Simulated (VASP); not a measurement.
# Se (R-3m) in VASP: single point with r2SCAN+rVV10

Aim: the single point of Se with r2SCAN+rVV10.

All numbers are computed with VASP 6.6.1; they aren't measurements. Logs are shortened: lines on timing, memory, paths and dates and some standing lists are left out, and cuts for length are marked.

### 1 The cell of the first run

Symmetry: R-3m, No. 166, trigonal system. Conventional cell: a = 3.824 Å, b = 3.824 Å, c = 2.877 Å, α = 90.00°, β = 90.00°, γ = 120.00°. Within 3.2 Å of Se (site symmetry -3m) lie 14 Se at 2.41 to 2.92 Å.

### 2 Single point, r2SCAN+rVV10

File POSCAR:

```
Se
1.0
    1.9121437308      1.1039766977      0.9591619009
   -1.9121437308      1.1039766977      0.9591619009
    0.0000000000     -2.2079533954      0.9591619009
Se
1
Direct
    0.0000000000      0.0000000000      0.0000000000
```

File INCAR.step1:

```
PREC = Accurate
ENCUT = 550
ISMEAR = 0
SIGMA = 0.1
LREAL = F
LASPH = T
NELM = 120
NBANDS = 9
GGA = PE
ALGO = Normal
EDIFF = 1E-5
LWAVE = T
LCHARG = F
GGA_COMPAT = F
```

File INCAR.step2:

```
PREC = Accurate
ENCUT = 550
EDIFF = 1E-6
ISMEAR = 0
SIGMA = 0.1
LREAL = F
LASPH = T
NELM = 120
ALGO = Normal
ISIF = 2
LWAVE = F
LCHARG = F
METAGGA = R2SCAN
LMIXTAU = T
LUSE_VDW = T
IVDW_NL = 2
BPARAM = 11.95
CPARAM = 0.0093
NBANDS = 9
ISTART = 1
GGA_COMPAT = F
```

File KPOINTS:

```
Automatic mesh
0
Gamma
  21 21 21
```

Potentials or basis: VASP PAW PBE potentials, release 64 (Se).

Run with:

```console
$ cat potpaw_PBE.64/Se/POTCAR > POTCAR
$ cp INCAR.step1 INCAR
$ mpirun -np 1 vasp_std > vasp.out
$ cp INCAR.step2 INCAR
$ mpirun -np 1 vasp_std > vasp.out
```

OUTCAR:

```text
PREC = Accurate
   ENCUT = 550
   EDIFF = 1E-6
   ISMEAR = 0
   LREAL = F
   LASPH = T
   NELM = 120
   ISIF = 2
   METAGGA = R2SCAN
   IVDW_NL = 2
   BPARAM = 11.95
   ISTART = 1

 ion  position               nearest neighbor table
   1  0.000  0.000  0.000-

  LATTYP: Found a trigonal (rhomboedric) cell.
 ALAT       =     2.4072909563
 COS(alpha) =    -0.2618679066

  Lattice vectors:

 A1 = (   1.9121437308,   1.1039766977,   0.9591619009)
 A2 = (  -1.9121437308,   1.1039766977,   0.9591619009)
 A3 = (   0.0000000000,  -2.2079533954,   0.9591619009)

Analysis of symmetry for initial positions (statically):
=====================================================================
 Subroutine PRICEL returns:
 Original cell was already a primitive cell.

 Routine SETGRP: Setting up the symmetry group for a
 trigonal (rhombohedral) supercell.

 Subroutine GETGRP returns: Found 12 space group operations
 (whereof 12 operations were pure point group operations)
 out of a pool of 12 trial point group operations.

The static configuration has the point symmetry D_3d.

Analysis of symmetry for dynamics (positions and initial velocities):
=====================================================================
 Subroutine PRICEL returns:
 Original cell was already a primitive cell.

 Routine SETGRP: Setting up the symmetry group for a
 trigonal (rhombohedral) supercell.

 Subroutine GETGRP returns: Found 12 space group operations
 (whereof 12 operations were pure point group operations)
 out of a pool of 12 trial point group operations.

The dynamic configuration has the point symmetry D_3d.

 Subroutine INISYM returns: Found 12 space group operations
 (whereof 12 operations are pure point group operations),
 and found     1 'primitive' translations

----------------------------------------------------------------------------------------

                                     Primitive cell

  volume of cell :      12.1485

  direct lattice vectors                    reciprocal lattice vectors
     1.912143731  1.103976698  0.959161901     0.261486619  0.150969370  0.347525619
    -1.912143731  1.103976698  0.959161901    -0.261486619  0.150969370  0.347525619
     0.000000000 -2.207953395  0.959161901     0.000000000 -0.301938740  0.347525619

  length of vectors
     2.407290956  2.407290956  2.407290956     0.460370567  0.460370567  0.460370567

[... 81 lines left out ...]
   NSW    =      0    number of steps for IOM
   IBRION =     -1    ionic relax: 0-MD 1-quasi-New 2-CG
   NFREE  =      0    steps in history (QN), initial steepest desc. (CG)
   ISIF   =      2    stress and relaxation
   ISYM   =      2    0-nonsym 1-usesym 2-fastsym
   POTIM  = 0.5000    time-step for ionic-motion
   TEBEG  =    0.0;   TEEND  =   0.0 temperature during run
   PSTRESS=    0.0 pullay stress
   NELECT =       6.0000    total number of electrons
   NUPDOWN=      -1.0000    fix difference up-down
   EMIN   =  10.00;   EMAX   =-10.00  energy-range for DOS
   EFERMI =   0.00;   METHOD = LEGACY
   ISMEAR =     0;   SIGMA  =   0.10  broadening in eV -4-tet -1-fermi 0-gaus
   EFERMI_NEDOS =   21; number of points for ismear=-14 and -15
   IALGO  =     38    algorithm
   IMIX   =      4    mixing-type and parameters
     AMIX     =   0.40;   BMIX     =  1.00
     AMIX_MAG =   1.60;   BMIX_MAG =  1.00
  volume/ion in A,a.u.               =      12.15        81.98
  Fermi-wavevector in a.u.,A,eV,Ry     =   1.294049  2.445398 22.783809  1.674563
  Thomas-Fermi vector in A             =   2.425656
   LORBIT       =      0    0 simple, 1 ext, 2 COOP (PROOUT), +10 PAW based schemes
   METAGGA = R2SCAN    functional components
   LHFCALC =     F    Hartree Fock is set to
   AEXX    =    0.0000 exact exchange contribution
   IVDW_NL    =     2    kernel type
   BPARAM     =11.9500
   IVDW    =     0    specifies the selected vdW correction
   LEPSILON=     F    determine dielectric tensor
   LRPA    =     F    only Hartree local field effects (RPA)
 non-spin polarized calculation
 Gauss-broadening in eV      SIGMA  =   0.10
  energy-cutoff  :      550.00
  volume of cell :       12.15
 maximum number of plane-waves:       375
   NGX =  9   NGY =  9   NGZ =  9

 number of electron       6.0000000 magnetization

 Free energy of the ion-electron system (eV)
  ---------------------------------------------------
  ext. energy  EPLUGINS =         0.00000000
  ---------------------------------------------------
  free energy    TOTEN  =       -11.65073278 eV

  energy without entropy =      -11.64919359  energy(sigma->0) =      -11.64996318

 E-fermi :  13.4059     XC(G=0): -13.8169

 val. band max:       13.3953432444   @ k =   0.4286   0.1429   0.0952
 cond. band min:      13.4178145970   @ k =   0.3333   0.0952   0.0952
 fundamental gap:      0.0224713526
 Fermi energy:        13.4058915390

 k-point     1 :       0.0000    0.0000    0.0000
  band No.  band energies     occupation
      1     -10.1641      2.00000
      2      17.4542      0.00000
      3      20.4037      0.00000
      4      20.4037      0.00000
      5      24.6075      0.00000
      6      24.6075      0.00000
      7      28.7075      0.00000
      8      34.2890      0.00000
      9      34.2890      0.00000
[... 265 lines left out ...]
 k-point    24 :      -0.3810    0.0476    0.0000
  band No.  band energies     occupation
      1      -5.9615      2.00000
      2       3.8250      2.00000
      3      16.3435      0.00000
      4      18.8670      0.00000
      5      22.6896      0.00000
      6      24.6527      0.00000
      7      33.9757      0.00000
      8      35.4980      0.00000
      9      37.7871      0.00000

 [... further k-points ...]

------------------------ aborting loop because EDIFF is reached ----------------------------------------

  FORCE on cell =-STRESS in cart. coord.  units (eV):
  Direction    XX          YY          ZZ          XY          YZ          ZX
  --------------------------------------------------------------------------------------
  -------------------------------------------------------------------------------------
  Total        9.6182358      9.6182358      9.5873362      0.0000000      0.0000000      0.0000000
  in kB     1268.4764020   1268.4764019   1264.4012795      0.0000000      0.0000000      0.0000000
  external PRESSURE =    1267.1180278 kB  Pullay stress =       0.0000000 kB

 VOLUME and BASIS-vectors are now :
 -----------------------------------------------------------------------------
  energy-cutoff  :      550.00
  volume of cell :       12.15
      direct lattice vectors                 reciprocal lattice vectors
     1.912143731  1.103976698  0.959161901     0.261486619  0.150969370  0.347525619
    -1.912143731  1.103976698  0.959161901    -0.261486619  0.150969370  0.347525619
     0.000000000 -2.207953395  0.959161901     0.000000000 -0.301938740  0.347525619

 POSITION                                       TOTAL-FORCE (eV/Angst)
 -----------------------------------------------------------------------------------
      0.00000      0.00000      0.00000        -0.000000      0.000000      0.000000
 -----------------------------------------------------------------------------------
    total drift:                               -0.000000     -0.000000      0.000000

  FREE ENERGIE OF THE ION-ELECTRON SYSTEM (eV)
  ---------------------------------------------------
  free  energy   TOTEN  =       -11.6507327790 eV

  energy  without entropy=      -11.6491935906  energy(sigma->0) =      -11.64996318
```

OSZICAR.step1:

```text
N       E                     dE             d eps       ncg     rms          rms(c)
DAV:   1     0.114611493684E+02    0.11461E+02   -0.34927E+03 16310   0.638E+02
DAV:   2    -0.814173580026E+00   -0.12275E+02   -0.11793E+02 22236   0.860E+01
DAV:   3    -0.100844763290E+01   -0.19427E+00   -0.19251E+00 19304   0.926E+00
DAV:   4    -0.100864841018E+01   -0.20078E-03   -0.20073E-03 21862   0.295E-01
DAV:   5    -0.100864845324E+01   -0.43052E-07   -0.44529E-07 18896   0.393E-03    0.965E+00
DAV:   6    -0.997311820491E+00    0.11337E-01   -0.23625E-03 19051   0.330E-01    0.583E+00
DAV:   7    -0.991949726253E+00    0.53621E-02   -0.42401E-03 19132   0.477E-01    0.767E-02
DAV:   8    -0.991909489610E+00    0.40237E-04   -0.73192E-05 17880   0.535E-02    0.171E-02
DAV:   9    -0.991908960754E+00    0.52886E-06   -0.55699E-06 11504   0.150E-02
   1 F= -.99190896E+00 E0= -.99112933E+00  d E =-.155926E-02
```

It took 3.7 min on 1 thread of Intel Xeon (Emerald Rapids), shared host; peak memory 0.25 GiB.

Results:

- Free energy: -11.6507 eV
- Pressure: 126.7 GPa
- Band gap on the k mesh: zero (bands 3 and 4 overlap by 13.84 eV)

Caveat: the cell stands under pressure; the PAW data sets were made with another functional, which shifts forces and pressure a little.

The gap in the log of VASP goes by the Fermi energy; the results here count the filled bands.